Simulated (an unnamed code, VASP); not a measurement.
## Ni3Hg in VASP and in the unnamed code

```xyz
4
Lattice="3.6423 0.0000 0.0000 0.0000 3.6423 0.0000 0.0000 0.0000 3.6423" Properties=species:S:1:pos:R:3 pbc="T T T"
Ni    0.0000    1.8211    1.8211
Ni    1.8211    0.0000    1.8211
Ni    1.8211    1.8211    0.0000
Hg    0.0000    0.0000    0.0000
```

Alike in both runs: task single point; functional PBEsol; k mesh 6 × 6 × 6; occupations fermi-dirac, width 0.1 eV; collinear spin.

|  | VASP | unnamed code |
| --- | --- | --- |
| version | VASP 6.6.1 | unnamed code |
| potentials or method | VASP PAW PBE potentials, release 64 (Ni_sv_GW, Hg_sv_GW), cutoff 690 eV | plane waves, PAW |
| valence electrons in the cell | 74 | 74 |

VASP gave:

```
pressure (GPa)           : 7.0
net moment per atom (μB) : 0.24
```

Estimate the unnamed code's values.

pressure (GPa): 7.7; net moment per atom (μB): 0.24.

VASP's potentials were made for PBE, not for PBEsol.

Spin-orbit coupling is off throughout.
